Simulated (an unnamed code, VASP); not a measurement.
**Two plane-wave programs on In2SiS**

```
In Si S
1.0
     5.44801    0.00000    0.00000
    -2.72401    4.71812    0.00000
     0.00000    0.00000    4.75954
In Si S
2 1 1
Direct
  0.33333 0.66667 0.50000
  0.66667 0.33333 0.50000
  0.00000 0.00000 0.00000
  0.00000 0.00000 0.50000
```

Alike in both runs: functional PBE; k mesh 4 × 4 × 3; occupations gaussian, width 0.15 eV; no spin polarisation.

The unnamed code relaxed the structure, and its values are those at the end. VASP's run is a single point on that final structure, the one shown.

|  | VASP | unnamed code |
| --- | --- | --- |
| version | VASP 6.6.1 | unnamed code |
| potentials or method | VASP PAW PBE potentials, release 64 (In_d, Si, S) | scalar-relativistic, plane waves, PAW |
| plane-wave cutoff (eV) | 500 | 420 |
| valence electrons in the cell | 36 | 36 |

|  | VASP | unnamed code | unnamed code less VASP |
| --- | --- | --- | --- |
| gap on the k mesh at the Fermi level (eV) | none | none | - |
| pressure (GPa) | 0.2 | 0.2 | +0.04 |

A gap of «none» marks a metal or a gap that the smearing closes.

The k mesh is coarse, so the values compare programs but aren't converged.

Time and hardware:

|  | unnamed code | VASP |
| --- | --- | --- |
| wall time | 12 s | not given |
| run on | 1 thread | 1 core |
| processor | Intel Xeon Platinum 8488C (Sapphire Rapids) | Intel Xeon 8259CL |
| launch command | `dft run input.yaml --threads 1 --pin off --max-ram 2560MiB --backend cpu --events-out ev --progress --plain --runs-dir out` | `mpirun -np 1 vasp_std > vasp.out` |

Each time is that of a single run on a host shared with other jobs, which can slow it. The unnamed code's time covers its whole relaxation, of 10 steps. The unnamed code was a development build. These times show the scale of the cost.
